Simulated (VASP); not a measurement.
# Mg2ZnS3 (P6/mmm) in VASP: notebook

The runs below take Mg2ZnS3 through single point, with PBE.

Program: VASP 6.6.1. These are calculated values, not measurements. Logs are shortened: lines on timing, memory, paths and dates and some standing lists are left out, and cuts for length are marked.

## Step 1: The cell of the first run

The structure is hexagonal, space group P6/mmm (No. 191). Conventional cell: a = 6.427 Å, b = 6.427 Å, c = 3.605 Å, α = 90.00°, β = 90.00°, γ = 120.00°. Within 3.4 Å of Mg (site symmetry -6m2) lie 6 S at 2.59 Å. Within 4.7 Å of Zn (site symmetry 6/mmm) lie 2 Zn at 3.61 Å and 12 S at 3.68 Å and 6 Mg at 3.71 Å. Within 3.4 Å of S (site symmetry mmm) lie 4 Mg at 2.59 Å and 4 S at 3.21 Å.

The cell was generated, and may not be a known phase.

## Step 2: Single point, PBE

INCAR reads:

```
ALGO     = Normal         # electronic algorithm
EDIFF    = 1E-6           # SCF threshold, eV
ENCUT    = 600            # plane-wave cutoff, eV
GGA      = PE             # functional
GGA_COMPAT= F            
ISIF     = 2              # what is computed and relaxed
ISMEAR   = 0              # smearing method
LASPH    = T              # aspherical terms in the spheres
LCHARG   = F              # write CHGCAR
LREAL    = F              # projectors in reciprocal space
LWAVE    = F              # write WAVECAR
NBANDS   = 26             # bands
NELM     = 120            # most SCF steps
PREC     = Accurate       # precision mode
SIGMA    = 0.15           # smearing width, eV
```

KPOINTS reads:

```
k-points
0
Gamma
  2 2 3
```

POSCAR reads:

```
Mg2ZnS3
1.0
    6.4268658085     -0.0000000029      0.0000000000
   -3.2134329017      5.5658290583      0.0000000000
    0.0000000000      0.0000000000      3.6051412939
Mg Zn S
2 1 3
Direct
    0.3333333333      0.6666666667      0.5000000000
    0.6666666667      0.3333333333      0.5000000000
    0.0000000000      0.0000000000      0.5000000000
    0.0000000000      0.5000000000      0.0000000000
    0.5000000000      0.0000000000      0.0000000000
    0.5000000000      0.5000000000      0.0000000000
```

Potentials or basis: VASP PAW PBE potentials, release 64 (Mg, Zn, S).

Command:

```
$ cat potpaw_PBE.64/Mg/POTCAR potpaw_PBE.64/Zn/POTCAR potpaw_PBE.64/S/POTCAR > POTCAR
$ mpirun -np 1 vasp_std > vasp.out
```

OUTCAR:

```text
EDIFF = 1E-6
   ENCUT = 600
   GGA = PE
   ISIF = 2
   ISMEAR = 0
   LASPH = T
   LREAL = F
   NELM = 120
   PREC = Accurate

 ion  position               nearest neighbor table
   1  0.333  0.667  0.500-   5 2.59   5 2.59   4 2.59   4 2.59   6 2.59   6 2.59
   2  0.667  0.333  0.500-   5 2.59   5 2.59   4 2.59   4 2.59   6 2.59   6 2.59
   3  0.000  0.000  0.500-
   4  0.000  0.500  0.000-   1 2.59   2 2.59   1 2.59   2 2.59
   5  0.500  0.000  0.000-   1 2.59   2 2.59   1 2.59   2 2.59
   6  0.500  0.500  0.000-   1 2.59   2 2.59   1 2.59   2 2.59

  LATTYP: Found a hexagonal cell.
 ALAT       =     6.4268658085
 C/A-ratio  =     0.5609485870

  Lattice vectors:

 A1 = (   6.4268658085,  -0.0000000029,   0.0000000000)
 A2 = (  -3.2134329017,   5.5658290583,   0.0000000000)
 A3 = (   0.0000000000,   0.0000000000,   3.6051412939)

Analysis of symmetry for initial positions (statically):
=====================================================================
 Subroutine PRICEL returns:
 Original cell was already a primitive cell.

 Routine SETGRP: Setting up the symmetry group for a
 hexagonal supercell.

 Subroutine GETGRP returns: Found 24 space group operations
 (whereof 24 operations were pure point group operations)
 out of a pool of 24 trial point group operations.

The static configuration has the point symmetry D_6h.

Analysis of symmetry for dynamics (positions and initial velocities):
=====================================================================
 Subroutine PRICEL returns:
 Original cell was already a primitive cell.

 Routine SETGRP: Setting up the symmetry group for a
 hexagonal supercell.

 Subroutine GETGRP returns: Found 24 space group operations
 (whereof 24 operations were pure point group operations)
 out of a pool of 24 trial point group operations.

The dynamic configuration has the point symmetry D_6h.

 Subroutine INISYM returns: Found 24 space group operations
 (whereof 24 operations are pure point group operations),
 and found     1 'primitive' translations

----------------------------------------------------------------------------------------

                                     Primitive cell

[... 75 lines left out ...]
   ENCUT  =  600.0 eV  44.10 Ry    6.64 a.u.  12.84 12.84  7.20*2*pi/ulx,y,z
   NELM   =    120;   NELMIN=  2; NELMDL= -5     # of ELM steps
   EDIFF  = 0.1E-05   stopping-criterion for ELM
   LREAL  =      F    real-space projection
   EDIFFG = 0.1E-04   stopping-criterion for IOM
   NSW    =      0    number of steps for IOM
   IBRION =     -1    ionic relax: 0-MD 1-quasi-New 2-CG
   NFREE  =      0    steps in history (QN), initial steepest desc. (CG)
   ISIF   =      2    stress and relaxation
   ISYM   =      2    0-nonsym 1-usesym 2-fastsym
   POTIM  = 0.5000    time-step for ionic-motion
   TEBEG  =    0.0;   TEEND  =   0.0 temperature during run
   PSTRESS=    0.0 pullay stress
   NELECT =      34.0000    total number of electrons
   NUPDOWN=      -1.0000    fix difference up-down
   EMIN   =  10.00;   EMAX   =-10.00  energy-range for DOS
   EFERMI =   0.00;   METHOD = LEGACY
   ISMEAR =     0;   SIGMA  =   0.15  broadening in eV -4-tet -1-fermi 0-gaus
   EFERMI_NEDOS =   21; number of points for ismear=-14 and -15
   IALGO  =     38    algorithm
   IMIX   =      4    mixing-type and parameters
     AMIX     =   0.40;   BMIX     =  1.00
     AMIX_MAG =   1.60;   BMIX_MAG =  1.00
  volume/ion in A,a.u.               =      21.49       145.04
  Fermi-wavevector in a.u.,A,eV,Ry     =   1.049745  1.983731 14.993151  1.101966
  Thomas-Fermi vector in A             =   2.184721
   LORBIT       =      0    0 simple, 1 ext, 2 COOP (PROOUT), +10 PAW based schemes
   GGA     = PE    functional components
   LHFCALC =     F    Hartree Fock is set to
   AEXX    =    0.0000 exact exchange contribution
   IVDW    =     0    specifies the selected vdW correction
   LEPSILON=     F    determine dielectric tensor
   LRPA    =     F    only Hartree local field effects (RPA)
 non-spin polarized calculation
 Gauss-broadening in eV      SIGMA  =   0.15
  energy-cutoff  :      600.00
  volume of cell :      128.96
 maximum number of plane-waves:      4320
 NGX is ok and might be reduce to    54

 number of electron      34.0000001 magnetization

 Free energy of the ion-electron system (eV)
  ---------------------------------------------------
  ext. energy  EPLUGINS =         0.00000000
  ---------------------------------------------------
  free energy    TOTEN  =       -18.76565241 eV

  energy without entropy =      -18.66025112  energy(sigma->0) =      -18.71295176

 E-fermi :   2.5249     XC(G=0):  -9.0666

 val. band max:        2.4562235479   @ k =   0.0000   0.0000   0.0000
 cond. band min:       2.5753731143   @ k =   0.0000   0.0000   0.3333
 fundamental gap:      0.1191495664
 Fermi energy:         2.5249188580

 k-point     1 :       0.0000    0.0000    0.0000
  band No.  band energies     occupation
      1     -10.8003      2.00000
      2      -9.2704      2.00000
      3      -9.2704      2.00000
      4      -3.4816      2.00000
      5      -2.9191      2.00000
      6      -2.8730      2.00000
[... 105 lines left out ...]
     25       9.4462      0.00000
     26      10.0882      0.00000

------------------------ aborting loop because EDIFF is reached ----------------------------------------

  FORCE on cell =-STRESS in cart. coord.  units (eV):
  Direction    XX          YY          ZZ          XY          YZ          ZX
  --------------------------------------------------------------------------------------
  -------------------------------------------------------------------------------------
  Total        0.0313491      0.0313491     -0.1852562      0.0000000      0.0000000     -0.0000000
  in kB        0.3894786      0.3894786     -2.3016108      0.0000000      0.0000000     -0.0000000
  external PRESSURE =      -0.5075512 kB  Pullay stress =       0.0000000 kB

 VOLUME and BASIS-vectors are now :
 -----------------------------------------------------------------------------
  energy-cutoff  :      600.00
  volume of cell :      128.96
      direct lattice vectors                 reciprocal lattice vectors
     6.426865808 -0.000000003  0.000000000     0.155596838  0.089833876  0.000000000
    -3.213432902  5.565829058  0.000000000     0.000000000  0.179667753  0.000000000
     0.000000000  0.000000000  3.605141294     0.000000000  0.000000000  0.277381639

 POSITION                                       TOTAL-FORCE (eV/Angst)
 -----------------------------------------------------------------------------------
      0.00000      3.71055      1.80257        -0.000000     -0.000000      0.000000
      3.21343      1.85528      1.80257         0.000000      0.000000      0.000000
      0.00000      0.00000      1.80257        -0.000000      0.000000      0.000000
     -1.60672      2.78291      0.00000        -0.000000      0.000000      0.000000
      3.21343     -0.00000      0.00000        -0.000000      0.000000      0.000000
      1.60672      2.78291      0.00000        -0.000000      0.000000      0.000000
 -----------------------------------------------------------------------------------
    total drift:                                0.000000     -0.000000      0.000000

  FREE ENERGIE OF THE ION-ELECTRON SYSTEM (eV)
  ---------------------------------------------------
  free  energy   TOTEN  =       -18.7656524114 eV

  energy  without entropy=      -18.6602511159  energy(sigma->0) =      -18.71295176
```

OSZICAR:

```text
N       E                     dE             d eps       ncg     rms          rms(c)
DAV:   1     0.220209722864E+03    0.22021E+03   -0.15485E+04   208   0.138E+03
DAV:   2     0.846649833945E+01   -0.21174E+03   -0.19513E+03   224   0.280E+02
DAV:   3    -0.200385824524E+02   -0.28505E+02   -0.26797E+02   242   0.953E+01
DAV:   4    -0.209352911864E+02   -0.89671E+00   -0.88907E+00   240   0.180E+01
DAV:   5    -0.209512294898E+02   -0.15938E-01   -0.15929E-01   272   0.256E+00    0.885E+00
DAV:   6    -0.192445151941E+02    0.17067E+01   -0.26961E+01   274   0.275E+01    0.651E+00
DAV:   7    -0.189131857168E+02    0.33133E+00   -0.10699E+00   232   0.802E+00    0.442E+00
DAV:   8    -0.188179200246E+02    0.95266E-01   -0.54874E-01   240   0.411E+00    0.144E+00
DAV:   9    -0.187832384088E+02    0.34682E-01   -0.33172E-01   244   0.375E+00    0.594E-01
DAV:  10    -0.187697554647E+02    0.13483E-01   -0.11695E-02   232   0.798E-01    0.328E-01
DAV:  11    -0.187762819253E+02   -0.65265E-02   -0.43961E-02   246   0.103E+00    0.597E-01
DAV:  12    -0.187656204905E+02    0.10661E-01   -0.63548E-03   226   0.785E-01    0.820E-02
DAV:  13    -0.187656559625E+02   -0.35472E-04   -0.75723E-04   232   0.125E-01    0.270E-02
DAV:  14    -0.187656522152E+02    0.37473E-05   -0.17347E-05   236   0.227E-02    0.464E-03
DAV:  15    -0.187656532193E+02   -0.10040E-05   -0.27607E-06   238   0.101E-02    0.539E-03
DAV:  16    -0.187656524114E+02    0.80790E-06   -0.12499E-06   178   0.103E-02
   1 F= -.18765652E+02 E0= -.18712952E+02  d E =-.105401E+00
```

Run time: 36 s. Hardware: 1 thread of Intel Xeon 8481C, shared host; peak memory 0.28 GiB.

Results:

| Quantity | Value |
| --- | --- |
| Free energy | -18.7657 eV |
| Pressure | -0.1 GPa |
| Band gap on the k mesh | zero (bands 17 and 18 overlap by 0.14 eV) |

Stress tensor (GPa, compression positive):
```
 0.04  0.00  0.00
 0.00  0.04  0.00
 0.00  0.00 -0.23
```

Caveat: the k points lie up to 0.58 Å⁻¹ apart; semilocal functionals underestimate gaps, and a narrow one can read as zero.

## Step 3: Single point, PBE

This run uses another cell than the first one, of 25.82 Å³/atom.

INCAR reads:

```
PREC = Accurate
ENCUT = 600
EDIFF = 1E-6
ISMEAR = 0
SIGMA = 0.15
LREAL = F
LASPH = T
NELM = 120
ALGO = Normal
ISIF = 2
LWAVE = F
LCHARG = F
GGA = PE
NBANDS = 26
GGA_COMPAT = F
```

KPOINTS reads:

```
Automatic mesh
0
Gamma
  2 2 3
```

POSCAR reads:

```
Mg2ZnS3
1.0
    8.1176385670     -0.0000000038      0.0000000000
   -4.0588192802      7.0300812196      0.0000000000
    0.0000000000      0.0000000000      2.7146440004
Mg Zn S
2 1 3
Direct
    0.3333333333      0.6666666667      0.0000000000
    0.6666666667      0.3333333333      0.0000000000
    0.0000000000      0.0000000000      0.5000000000
    0.5000000000      0.0000000000      0.0000000000
    0.0000000000      0.5000000000      0.0000000000
    0.5000000000      0.5000000000      0.0000000000
```

Potentials or basis: VASP PAW PBE potentials, release 64 (Mg, Zn, S).

Command:

```
$ cat potpaw_PBE.64/Mg/POTCAR potpaw_PBE.64/Zn/POTCAR potpaw_PBE.64/S/POTCAR > POTCAR
$ mpirun -np 1 vasp_std > vasp.out
```

Run time: 27 s. Hardware: 1 thread of Intel Xeon (Emerald Rapids), shared host; peak memory 0.34 GiB.

It converged, with:

```yaml
Free_energy: -18.5819 eV
Pressure: 0.5 GPa
Band_gap_on_the_k_mesh: zero (bands 17 and 18 overlap by 3.10 eV)
```

Stress tensor (GPa, compression positive):
```
0.73 0.00 0.00
0.00 0.73 0.00
0.00 0.00 0.03
```

Levels at points of the mesh, in eV from the Fermi level:
```tsv
k point	band 14	band 15	band 16	band 17	band 18	band 19	band 20	band 21
(0.00, 0.00, 0.00)	-2.60	-1.80	-0.47	2.65	2.78	2.78	3.47	3.47
(0.50, 0.00, 0.00)	-2.12	-1.90	0.96	2.55	2.67	2.69	2.73	2.77
```

Caveat: the k points lie up to 0.77 Å⁻¹ apart, too coarse for converged energies and pressures of a metal.

The gap in the log of VASP goes by the Fermi energy; the results here count the filled bands.